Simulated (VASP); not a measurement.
Set up this calculation in VASP 6.6.1, as the native input.

* Task: relaxation of cell and atoms
* Functional: LDA
* Potentials or basis: VASP PAW LDA potentials, release 64 (Tl_d, Cl)
* Cutoff: 500 eV
* k mesh: 7 × 7 × 7
* Occupations: fermi-dirac, width 0.05 eV
* Spin: no spin polarisation
* Dipole correction: no
* Further INCAR settings: ALGO = Normal; EDIFF = 1e-07; IBRION = 2; EDIFFG = -0.01; NSW = 60; ISIF = 3

The structure of TlCl lies in POSCAR:

```
TlCl
1.0
    3.8340000000      0.0000000000      0.0000000000
    0.0000000000      3.8340000000      0.0000000000
    0.0000000000      0.0000000000      3.8340000000
Tl Cl
1 1
Direct
    0.0000000000      0.0000000000      0.0000000000
    0.5000000000      0.5000000000      0.5000000000
```

These files were run (other wordings do the same):

INCAR

```
SYSTEM = TlCl
ALGO = Normal
EDIFF = 1E-7
EDIFFG = -0.01
ENCUT = 500
GGA = CA
GGA_COMPAT = .FALSE.
IBRION = 2
ISIF = 3
ISMEAR = -1
LASPH = .TRUE.
LCHARG = .FALSE.
LREAL = .FALSE.
LWAVE = .FALSE.
NELM = 120
NELMIN = 4
NSW = 60
PREC = Accurate
SIGMA = 0.05
```

KPOINTS

```
k-points
0
G
  7 7 7
  0 0 0
```

Potentials or basis: VASP PAW LDA potentials, release 64 (Tl_d, Cl).

Command:

```console
$ cat potpaw_LDA.64/Tl_d/POTCAR potpaw_LDA.64/Cl/POTCAR > POTCAR
$ mpirun -np 1 vasp_std > vasp.out
```

It gave:

| Property | Result |
| --- | --- |
| Relaxed volume | 25.25 Å³/atom |
| Relaxed cell | a = 3.696 Å, b = 3.696 Å, c = 3.696 Å, α = 90.00°, β = 90.00°, γ = 90.00° |
| Space group after relaxing (to 0.05 Å) | Pm-3m (No. 221) |
| Energy gained by relaxing | 33.2 meV/atom |
| Ionic steps | 3 |
| Pressure after relaxing | -0.1 GPa |
| Band gap on the k mesh | 2.21 eV, direct |

Caveat: spin-orbit coupling is left out, which moves the levels of the heavy elements; the volume moved by -10 % from the deposited cell, more than functionals usually miss.

It took 13 s on 1 thread of Intel(R) Xeon(R) 6975P-C (Granite Rapids), with other jobs on the host, peak memory 0.14 GiB.
